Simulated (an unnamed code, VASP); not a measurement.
One calculation of BaS, two programs

The input INCAR:

```
SYSTEM = BaS
PREC = Accurate ; ENCUT = 520
EDIFF = 1E-6 ; ISMEAR = -1
SIGMA = 0.02 ; LREAL = .FALSE.
LASPH = .TRUE. ; NELM = 60
ALGO = Normal ; ISIF = 2
LWAVE = .FALSE. ; LCHARG = .FALSE.
GGA = PE ; NBANDS = 15
```

Contents of KPOINTS:

```
regular mesh
0
G
  8 8 8
  0 0 0
```

The input POSCAR:

```
BaS
1.0
    0.0000000000      3.2357778460      3.2357778460
    3.2357778460      0.0000000000      3.2357778460
    3.2357778460      3.2357778460      0.0000000000
Ba S
1 1
Direct
    0.0000000000      0.0000000000      0.0000000000
    0.5000000000      0.5000000000      0.5000000000
```

Input for the unnamed code:

```yaml
crystal:
  lattice:
    - [0.0, 3.235777846, 3.235777846]
    - [3.235777846, 0.0, 3.235777846]
    - [3.235777846, 3.235777846, 0.0]
  atoms:
    - { symbol: Ba, position: [0.0, 0.0, 0.0] }
    - { symbol: S, position: [0.5, 0.5, 0.5] }
kpoints:
  mp_grid: { grid: [8, 8, 8] }
  band_path:
    path:
      - [0.0, 0.0, 0.0]
      - [0.5, 0.0, 0.5]
      - [0.625, 0.25, 0.625]
      - [0.375, 0.375, 0.75]
      - [0.0, 0.0, 0.0]
      - [0.5, 0.5, 0.5]
      - [0.5, 0.25, 0.75]
      - [0.5, 0.0, 0.5]
    npoints: 5
scf:
  occupations: { method: fermi_dirac, width: 0.02 }
hamiltonian:
  xc: pbe
  pseudopotentials: { kind: all_electron, lapw: { basis_error: 0.00025 } }
output:
  forces: true
  stress: true
  eigenvalues: true
```

Change from the starting cell: volume scaled by 1.04.

Alike in both runs: task single point; functional PBE; k mesh 8 × 8 × 8; occupations fermi-dirac, width 0.02 eV; no spin polarisation.

```csv
,VASP,unnamed code
version,VASP 6.6.1,unnamed code
potentials or method,"VASP PAW PBE potentials, release 64 (Ba_sv, S), cutoff 520 eV","all-electron LAPW, scalar-relativistic"
```

VASP gave:

| Item | Value |
| --- | --- |
| gap on the k mesh at the Fermi level (eV) | 2.17 |
| pressure (GPa) | -0.3 |

Q: Which values does the unnamed code return?

A: gap on the k mesh at the Fermi level (eV): 2.26; pressure (GPa): -0.8.

The unnamed code ran all-electron here, and VASP with PAW potentials.

Spin-orbit coupling is off throughout.

Cost of the runs:

|  | unnamed code | VASP |
| --- | --- | --- |
| wall time | 8.2 s | not given |
| run on | 1 thread | 1 core |
| processor | Intel Xeon Platinum 8488C (Sapphire Rapids) | Intel Xeon Platinum 8259CL (Skylake/Cascade Lake) |
| launch command | `dft run input.yaml --threads 1 --pin off --max-ram 3072MiB --backend cpu --events-out ev --progress --plain --runs-dir out` | `mpirun -np 1 vasp_std > vasp.out` |

Each time is that of a single run on a shared host, so it is rough. A run may also have computed things that aren't shown. The unnamed code was a development build. These times show the scale of the cost.
